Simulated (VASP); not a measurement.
Runs of VASP 6.6.1 on Sr. The structure is that of space group Pm-3m (No. 221), or close to it. The cells are those of the table. This isn't the form of Sr at room conditions, which is fcc.

```csv
cell,k mesh,smearing,gap on the mesh (eV),pressure (GPa)
"a = 3.599 Å, 1 atom",12 × 12 × 12,gaussian 0.1 eV,none,1.3
"a = 3.801 Å, 1 atom",6 × 6 × 6,gaussian 0.1 eV,none,-0.2
"a = 3.599 Å, 1 atom",6 × 6 × 6,gaussian 0.1 eV,none,(a)
"a = 3.801 Å, 1 atom",12 × 12 × 12,tetrahedron,none,-0.4
```

Alike in all rows: task single point; level PBEsol; potentials or basis VASP PAW PBE potentials, release 64 (Sr_sv); no spin polarisation; cutoff (eV) 500.

Question: Fill in the values left out.

Answer: (a) 1.7.

Caveats: the PAW data sets were made with another functional, which shifts forces and pressure a little; tetrahedron occupations give inexact forces and stress in metals (at least some runs).

A k mesh can miss the band edges, and the runs leave out spin-orbit coupling on Sr.

A gap of «none» marks levels without a gap at the run's occupations.

Cost: 4 timed runs behind this (PBEsol single point) took 8 to 18 s of wall time each, on one MPI rank of Intel Xeon (Emerald Rapids) or Intel Xeon 8481C. Launch command: `mpirun -np 1 vasp_std > vasp.out`. The hosts were shared with other jobs.
